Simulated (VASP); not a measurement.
Here is a VASP 6.6.1 calculation.

The input INCAR:

```
SYSTEM = Ca2Se
PREC = Accurate
ENCUT = 600
EDIFF = 1E-6
ISMEAR = 0
SIGMA = 0.1
LREAL = .FALSE.
LASPH = .TRUE.
NELM = 100
ALGO = Normal
ISIF = 3
LWAVE = .FALSE.
LCHARG = .FALSE.
GGA = PE
IBRION = 2
NSW = 80
EDIFFG = -0.01
```

Contents of KPOINTS:

```
Automatic mesh
0
G
  10 10 10
  0 0 0
```

The input POSCAR:

```
Ca2Se
1.0
    0.0000000000      3.7200145831      3.7200145831
    3.7200145831      0.0000000000      3.7200145831
    3.7200145831      3.7200145831      0.0000000000
Ca Se
2 1
Direct
    0.7500000000      0.7500000000      0.7500000000
    0.5000000000      0.5000000000      0.5000000000
    0.0000000000      0.0000000000      0.0000000000
```

Potentials or basis: VASP PAW PBE potentials, release 64 (Ca_sv, Se).

Command:

```sh
$ cat potpaw_PBE.64/Ca_sv/POTCAR potpaw_PBE.64/Se/POTCAR > POTCAR
$ mpirun -np 1 vasp_std > vasp.out
```

Predict the relaxed cell.

a = 5.300 Å, b = 5.300 Å, c = 5.300 Å, α = 60.00°, β = 60.00°, γ = 60.00°.

Predict the space group after relaxing (to 0.05 Å).

F-43m (No. 216).

Step by step:
```tsv
step	energy change (eV)	largest force (eV/Å)	pressure (GPa)	volume (Å³)
1	0.0000	0.0000	0.38	102.96
2	-0.0021	0.0000	0.18	104.18
3	-0.0028	0.0000	0.00	105.28
```

PBE usually gives volumes a little too large and moduli too small. Zero-point motion and thermal expansion aren't in these numbers.

The PBE cell relaxation behind this (3 atoms in its input) took 4.1 min (wall time) on one MPI rank of Intel Xeon 6975P-C. The host was shared with other jobs.
